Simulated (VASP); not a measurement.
# Te2W in VASP: a series of runs

Runs on Te2W. Level: PBE+D3(BJ). Tasks: single point.

Everything below comes from runs of VASP 6.6.1. Logs are shortened: lines on timing, memory, paths and dates and some standing lists are left out, and cuts for length are marked.

## Step 1: The cell of the first run

The cell holds a slab with vacuum, 3 atoms: a = 3.510 Å, b = 3.510 Å, c = 32.000 Å, α = 90.00°, β = 90.00°, γ = 120.00°.

## Step 2: Single point, PBE+D3(BJ)

The input, INCAR:

```
PREC = Accurate
ENCUT = 400
EDIFF = 1E-6
ISMEAR = 0
SIGMA = 0.02
LREAL = F
LASPH = T
NELM = 120
ALGO = Normal
ISIF = 2
LWAVE = F
LCHARG = F
LDIPOL = T
IDIPOL = 3
DIPOL = 0.5 0.5 0.500
GGA = PE
IVDW = 12
NBANDS = 20
GGA_COMPAT = F
NELMDL = -8
```

The input, KPOINTS:

```
Automatic mesh
0
Gamma
  9 9 1
```

The input, POSCAR:

```
Te2W
1.0
    3.5100000000      0.0000000000      0.0000000000
   -1.7550000000      3.0397491673      0.0000000000
    0.0000000000      0.0000000000     32.0000000000
W Te
1 2
Direct
    0.0000000000      0.0000000000      0.5000000000
    0.3333333333      0.6666666667      0.5532968750
    0.3333333333      0.6666666667      0.4467031250
```

Potentials or basis: VASP PAW PBE potentials, release 64 (W_sv, Te).

The run is started by

```
cat potpaw_PBE.64/W_sv/POTCAR potpaw_PBE.64/Te/POTCAR > POTCAR
mpirun -np 1 vasp_std > vasp.out
```

OUTCAR:

```text
PREC = Accurate
   ENCUT = 400
   EDIFF = 1E-6
   ISMEAR = 0
   LREAL = F
   LASPH = T
   NELM = 120
   ISIF = 2
   GGA = PE
   IVDW = 12
   NELMDL = -8
 IVDW          = 12

 ion  position               nearest neighbor table
   1  0.000  0.000  0.500-   2 2.65   3 2.65   2 2.65   3 2.65   2 2.65   3 2.65
   2  0.333  0.667  0.553-   1 2.65   1 2.65   1 2.65   3 3.41
   3  0.333  0.667  0.447-   1 2.65   1 2.65   1 2.65   2 3.41

  LATTYP: Found a hexagonal cell.
 ALAT       =     3.5100000000
 C/A-ratio  =     9.1168091168

  Lattice vectors:

 A1 = (   3.5100000000,   0.0000000000,   0.0000000000)
 A2 = (  -1.7550000000,   3.0397491673,   0.0000000000)
 A3 = (   0.0000000000,   0.0000000000,  32.0000000000)

Analysis of symmetry for initial positions (statically):
=====================================================================
 Subroutine PRICEL returns:
 Original cell was already a primitive cell.

 Routine SETGRP: Setting up the symmetry group for a
 hexagonal supercell.

 Subroutine GETGRP returns: Found 12 space group operations
 (whereof 12 operations were pure point group operations)
 out of a pool of 24 trial point group operations.

The static configuration has the point symmetry D_3h.

Analysis of symmetry for dynamics (positions and initial velocities):
=====================================================================
 Subroutine PRICEL returns:
 Original cell was already a primitive cell.

 Routine SETGRP: Setting up the symmetry group for a
 hexagonal supercell.

 Subroutine GETGRP returns: Found 12 space group operations
 (whereof 12 operations were pure point group operations)
 out of a pool of 24 trial point group operations.

The dynamic configuration has the point symmetry D_3h.

 Subroutine INISYM returns: Found 12 space group operations
 (whereof 12 operations are pure point group operations),
 and found     1 'primitive' translations

----------------------------------------------------------------------------------------

                                     Primitive cell

  volume of cell :     341.4246

  direct lattice vectors                    reciprocal lattice vectors
     3.510000000  0.000000000  0.000000000     0.284900285  0.164487256  0.000000000
    -1.755000000  3.039749167  0.000000000     0.000000000  0.328974512  0.000000000
     0.000000000  0.000000000 32.000000000     0.000000000  0.000000000  0.031250000

  length of vectors
     3.510000000  3.510000000 32.000000000     0.328974512  0.328974512  0.031250000

[... 75 lines left out ...]
   ISIF   =      2    stress and relaxation
   ISYM   =      2    0-nonsym 1-usesym 2-fastsym
   POTIM  = 0.5000    time-step for ionic-motion
   TEBEG  =    0.0;   TEEND  =   0.0 temperature during run
   PSTRESS=    0.0 pullay stress
   NELECT =      26.0000    total number of electrons
   NUPDOWN=      -1.0000    fix difference up-down
   EMIN   =  10.00;   EMAX   =-10.00  energy-range for DOS
   EFERMI =   0.00;   METHOD = LEGACY
   ISMEAR =     0;   SIGMA  =   0.02  broadening in eV -4-tet -1-fermi 0-gaus
   EFERMI_NEDOS =   21; number of points for ismear=-14 and -15
   IALGO  =     38    algorithm
   IMIX   =      4    mixing-type and parameters
     AMIX     =   0.40;   BMIX     =  1.00
     AMIX_MAG =   1.60;   BMIX_MAG =  1.00
  volume/ion in A,a.u.               =     113.81       768.02
  Fermi-wavevector in a.u.,A,eV,Ry     =   0.693907  1.311293  6.551291  0.481506
  Thomas-Fermi vector in A             =   1.776251
   LORBIT       =      0    0 simple, 1 ext, 2 COOP (PROOUT), +10 PAW based schemes
   GGA     = PE    functional components
   LHFCALC =     F    Hartree Fock is set to
   AEXX    =    0.0000 exact exchange contribution
   IVDW    =    12    specifies the selected vdW correction
   LEPSILON=     F    determine dielectric tensor
   LRPA    =     F    only Hartree local field effects (RPA)
 non-spin polarized calculation
 Gauss-broadening in eV      SIGMA  =   0.02
  energy-cutoff  :      400.00
  volume of cell :      341.42
 maximum number of plane-waves:      6224
 NGX is ok and might be reduce to    24
   NGX = 11   NGY = 11   NGZ =105

 dipolmoment           0.000000      0.000000      0.000000 electrons x Angstroem

 number of electron      26.0000000 magnetization

 dipolmoment           0.000000      0.000000     -0.000000 electrons x Angstroem

 Free energy of the ion-electron system (eV)
  ---------------------------------------------------
  ext. energy  EPLUGINS =         0.00000000
  ---------------------------------------------------
  free energy    TOTEN  =       -19.15502508 eV

  energy without entropy =      -19.15502508  energy(sigma->0) =      -19.15502508

 E-fermi :  -1.8436     XC(G=0):  -2.6344

 val. band max:       -2.1337525853   @ k =   0.3333   0.3333   0.0000
 cond. band min:      -1.1792054583   @ k =   0.3333   0.3333   0.0000
 fundamental gap:      0.9545471270
 Fermi energy:        -1.8436195453

 k-point     1 :       0.0000    0.0000    0.0000
  band No.  band energies     occupation
      1     -75.8162      2.00000
      2     -40.0830      2.00000
      3     -40.0625      2.00000
      4     -40.0625      2.00000
      5     -15.5222      2.00000
      6     -13.9509      2.00000
[... 265 lines left out ...]
     19       2.9912      0.00000
     20       5.3312      0.00000

------------------------ aborting loop because EDIFF is reached ----------------------------------------

 vacuum level on the upper side and lower side of the slab       (xc-potential included)        -0.006        -0.006

 Edisp (eV)   -1.19767

 E8    (eV) :    -0.5998

  FORCE on cell =-STRESS in cart. coord.  units (eV):
  Direction    XX          YY          ZZ          XY          YZ          ZX
  --------------------------------------------------------------------------------------
  -------------------------------------------------------------------------------------
  Total       2.90416     2.90416     6.99164     0.00000     0.00000    -0.00000
  in kB      13.62812    13.62812    32.80914     0.00000     0.00000    -0.00000
  external pressure =       20.02 kB  Pullay stress =        0.00 kB

 VOLUME and BASIS-vectors are now :
 -----------------------------------------------------------------------------
  energy-cutoff  :      400.00
  volume of cell :      341.42
      direct lattice vectors                 reciprocal lattice vectors
     3.510000000  0.000000000  0.000000000     0.284900285  0.164487256  0.000000000
    -1.755000000  3.039749167  0.000000000     0.000000000  0.328974512  0.000000000
     0.000000000  0.000000000 32.000000000     0.000000000  0.000000000  0.031250000

 POSITION                                       TOTAL-FORCE (eV/Angst)
 -----------------------------------------------------------------------------------
      0.00000      0.00000     16.00000        -0.000000     -0.000000      0.000000
     -0.00000      2.02650     17.70550         0.000000     -0.000000      2.055449
     -0.00000      2.02650     14.29450         0.000000      0.000000     -2.055449
 -----------------------------------------------------------------------------------
    total drift:                                0.000000     -0.000000     -0.000000

  FREE ENERGIE OF THE ION-ELECTRON SYSTEM (eV)
  ---------------------------------------------------
  free  energy   TOTEN  =       -20.3526994610 eV

  energy  without entropy=      -20.3526994610  energy(sigma->0) =      -20.35269946

 vacuum level on the upper side and lower side of the slab         2.789         2.789
```

OSZICAR:

```text
N       E                     dE             d eps       ncg     rms          rms(c)
DAV:   1     0.131948628291E+03    0.13195E+03   -0.11196E+04   624   0.770E+02
DAV:   2    -0.787872647374E+01   -0.13983E+03   -0.13503E+03   664   0.177E+02
DAV:   3    -0.195156192627E+02   -0.11637E+02   -0.11565E+02   700   0.494E+01
[... 17 lines left out ...]
DAV:  21    -0.191550074129E+02   -0.21292E-04   -0.42492E-07   508   0.143E-03    0.156E-03
DAV:  22    -0.191550208041E+02   -0.13391E-04   -0.30089E-07   436   0.166E-03    0.853E-04
DAV:  23    -0.191550231694E+02   -0.23653E-05   -0.34106E-08   428   0.666E-04    0.392E-04
DAV:  24    -0.191550245669E+02   -0.13975E-05   -0.17118E-08   348   0.397E-04    0.791E-05
DAV:  25    -0.191550250778E+02   -0.51090E-06   -0.49480E-09   344   0.223E-04
   1 F= -.20352699E+02 E0= -.20352699E+02  d E =-.112405E-94
```

stdout:

```text
POSCAR found type information on POSCAR W Te
 POSCAR found :  2 types and       3 ions
 scaLAPACK will be used
 LDA part: xc-table for (Slater+PW92), standard interpolation
 POSCAR, INCAR and KPOINTS ok, starting setup
 FFT: planning ... GRIDC
 FFT: planning ... GRID_SOFT
 FFT: planning ... GRID
 WAVECAR not read
 entering main loop
```

Wall time 1.8 min (1 thread of Intel Xeon (Emerald Rapids), shared host); peak memory 0.34 GiB.

What came out:

```yaml
Free_energy: -20.3527 eV
Largest_force: 2.055 eV/Å
Band_gap_on_the_k_mesh: 0.95 eV
Dispersion_energy_per_atom: -0.399 eV
```

Forces in eV/Å, atoms in the order of the input:
```
W    0.000  0.000  0.000
Te   0.000  0.000  2.055
Te   0.000  0.000 -2.055
```

Levels at points of the mesh, in eV from the valence-band top:
```tsv
k point	band 9	band 10	band 11	band 12	band 13	band 14	band 15	band 16	band 17	band 18
(0.00, 0.00, 0.00)	-2.19	-1.64	-1.08	-1.08	-0.27	3.39	3.39	3.84	3.84	4.24
```

Caveat: spin-orbit coupling is left out, which moves the levels of the heavy elements.

## Step 3: Single point, PBE+D3(BJ)

This run uses another cell than the first one.

The input, INCAR:

```
  ALGO = Normal
  DIPOL = 0.5 0.5 0.500
  EDIFF = 1E-6
  ENCUT = 400
  GGA = PE
  GGA_COMPAT = F
  IDIPOL = 3
  ISIF = 2
  ISMEAR = 0
  IVDW = 12
  LASPH = T
  LCHARG = F
  LDIPOL = T
  LREAL = F
  LWAVE = F
  NBANDS = 20
  NELM = 120
  NELMDL = -8
  PREC = Accurate
  SIGMA = 0.02
```

The input, KPOINTS:

```
k-points
0
Gamma
  9 9 1
```

The input, POSCAR:

```
Te2W
1.0
    3.6270000000      0.0000000000      0.0000000000
   -1.8135000000      3.1410741395      0.0000000000
    0.0000000000      0.0000000000     32.0000000000
W Te
1 2
Direct
    0.0000000000      0.0000000000      0.5000000000
    0.3333333333      0.6666666667      0.5557656250
    0.3333333333      0.6666666667      0.4442343750
```

Potentials or basis: VASP PAW PBE potentials, release 64 (W_sv, Te).

The run is started by

```
cat potpaw_PBE.64/W_sv/POTCAR potpaw_PBE.64/Te/POTCAR > POTCAR
mpirun -np 1 vasp_std > vasp.out
```

OUTCAR:

```text
EDIFF = 1E-6
   ENCUT = 400
   GGA = PE
   ISIF = 2
   ISMEAR = 0
   IVDW = 12
   LASPH = T
   LREAL = F
   NELM = 120
   NELMDL = -8
   PREC = Accurate
 IVDW          = 12

 ion  position               nearest neighbor table
   1  0.000  0.000  0.500-   2 2.75   3 2.75   2 2.75   3 2.75   2 2.75   3 2.75
   2  0.333  0.667  0.556-   1 2.75   1 2.75   1 2.75   3 3.57
   3  0.333  0.667  0.444-   1 2.75   1 2.75   1 2.75   2 3.57

  LATTYP: Found a hexagonal cell.
 ALAT       =     3.6270000000
 C/A-ratio  =     8.8227185001

[... 466 lines left out ...]
  Direction    XX          YY          ZZ          XY          YZ          ZX
  --------------------------------------------------------------------------------------
  -------------------------------------------------------------------------------------
  Total      -2.39927    -2.39927    -0.25135     0.00000     0.00000     0.00000
  in kB     -10.54419   -10.54419    -1.10464     0.00000     0.00000     0.00000
  external pressure =       -7.40 kB  Pullay stress =        0.00 kB

 VOLUME and BASIS-vectors are now :
 -----------------------------------------------------------------------------
  energy-cutoff  :      400.00
  volume of cell :      364.57
      direct lattice vectors                 reciprocal lattice vectors
     3.627000000  0.000000000  0.000000000     0.275709953  0.159181216  0.000000000
    -1.813500000  3.141074140  0.000000000     0.000000000  0.318362431  0.000000000
     0.000000000  0.000000000 32.000000000     0.000000000  0.000000000  0.031250000

 POSITION                                       TOTAL-FORCE (eV/Angst)
 -----------------------------------------------------------------------------------
      0.00000      0.00000     16.00000        -0.000000      0.000000      0.000000
     -0.00000      2.09405     17.78450         0.000000     -0.000000     -0.065080
     -0.00000      2.09405     14.21550         0.000000     -0.000000      0.065080
 -----------------------------------------------------------------------------------
    total drift:                                0.000000     -0.000000     -0.000000

  FREE ENERGIE OF THE ION-ELECTRON SYSTEM (eV)
  ---------------------------------------------------
  free  energy   TOTEN  =       -20.5084720000 eV

  energy  without entropy=      -20.5084720000  energy(sigma->0) =      -20.50847200

 vacuum level on the upper side and lower side of the slab         2.606         2.606
```

OSZICAR:

```text
N       E                     dE             d eps       ncg     rms          rms(c)
DAV:   1     0.130351705267E+03    0.13035E+03   -0.10869E+04   624   0.756E+02
DAV:   2    -0.770799724702E+01   -0.13806E+03   -0.13466E+03   648   0.177E+02
DAV:   3    -0.198684549150E+02   -0.12160E+02   -0.12077E+02   704   0.493E+01
[... 17 lines left out ...]
DAV:  21    -0.194082772962E+02   -0.47006E-04   -0.14012E-06   488   0.328E-03    0.228E-03
DAV:  22    -0.194082878634E+02   -0.10567E-04   -0.12961E-07   472   0.109E-03    0.653E-04
DAV:  23    -0.194082953225E+02   -0.74590E-05   -0.16601E-07   428   0.877E-04    0.255E-04
DAV:  24    -0.194082967374E+02   -0.14149E-05   -0.15642E-08   380   0.354E-04    0.221E-04
DAV:  25    -0.194082975136E+02   -0.77623E-06   -0.87296E-09   324   0.291E-04
   1 F= -.20508472E+02 E0= -.20508472E+02  d E =-.524929E-70
```

stdout:

```text
POSCAR found type information on POSCAR W Te
 POSCAR found :  2 types and       3 ions
 scaLAPACK will be used
 LDA part: xc-table for (Slater+PW92), standard interpolation
 POSCAR, INCAR and KPOINTS ok, starting setup
 FFT: planning ... GRIDC
 FFT: planning ... GRID_SOFT
 FFT: planning ... GRID
 WAVECAR not read
 entering main loop
```

Run time: 1.7 min. Hardware: 1 thread of Intel Xeon 8481C, shared host; peak memory 0.35 GiB.

Results:

```yaml
Free_energy: -20.5085 eV
Largest_force: 0.065 eV/Å
Band_gap_on_the_k_mesh: 0.87 eV
Dispersion_energy_per_atom: -0.367 eV
```

Forces on the atoms (eV/Å):
```
W    0.000  0.000  0.000
Te   0.000  0.000 -0.065
Te   0.000  0.000  0.065
```

Caveat: spin-orbit coupling is left out, which moves the levels of the heavy elements.
